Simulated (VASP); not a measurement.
Write the native input for VASP 6.6.1 that does the following.

```
Task                   : single point
Functional             : PBE
Potentials or basis    : VASP PAW PBE potentials, release 64 (Co, O)
Cutoff                 : 520 eV
k mesh                 : 24 × 24 × 24
Occupations            : gaussian, width 0.15 eV
Spin                   : collinear spin, ferromagnetic start
Starting moments       : [2.7, 0.34] μB
Dipole correction      : no
Further INCAR settings : ALGO = Normal; EDIFF = 1e-06; NBANDS = 18
```

The structure of CoO lies in POSCAR:

```
CoO
1.0
    1.5453433649      0.8922044077      2.2984937063
   -1.5453433649      0.8922044077      2.2984937063
    0.0000000000     -1.7844088155      2.2984937063
Co O
1 1
Direct
    0.0000000000      0.0000000000      0.0000000000
    0.5000000000      0.5000000000      0.5000000000
```

These files were run (other wordings do the same):

INCAR

```
SYSTEM = CoO
ALGO     = Normal         ! electronic algorithm
EDIFF    = 1E-6           ! SCF threshold, eV
ENCUT    = 520            ! plane-wave cutoff, eV
GGA      = PE             ! functional
ISIF     = 2              ! what is computed and relaxed
ISMEAR   = 0              ! smearing method
ISPIN    = 2              ! spin polarisation
LASPH    = .True.         ! aspherical terms in the spheres
LCHARG   = .True.         ! write CHGCAR
LELF     = .True.         ! ELF
LMAXMIX  = 4              ! l up to which the mixer works
LORBIT   = 11             ! projections on sites
LREAL    = .False.        ! projectors in reciprocal space
LVHAR    = .True.       
LWAVE    = .False.        ! write WAVECAR
MAGMOM   = 2.7 0.34       ! initial moments
NBANDS   = 18             ! bands
NELM     = 150            ! most SCF steps
PREC     = Accurate       ! precision mode
SIGMA    = 0.15           ! smearing width, eV
```

KPOINTS

```
k-points
0
Gamma
  24 24 24
  0 0 0
```

Potentials or basis: VASP PAW PBE potentials, release 64 (Co, O).

Run with:

```console
$ cat potpaw_PBE.64/Co/POTCAR potpaw_PBE.64/O/POTCAR > POTCAR
$ mpirun -np 1 vasp_std > vasp.out
```

It gave:

- Pressure: -0.6 GPa
- Net moment: 2.83 μB per cell
- Site moments: Co +2.50; O +0.28 μB
- Valence electrons inside the program's atomic spheres: Co 7.82; O 4.98

Caveat: a cell with one magnetic atom can't hold antiferromagnetic order, which such compounds often take.

It took 22 min on 1 thread of Oxide Virtual Turin-like Processor (shared host), peak memory 0.69 GiB.
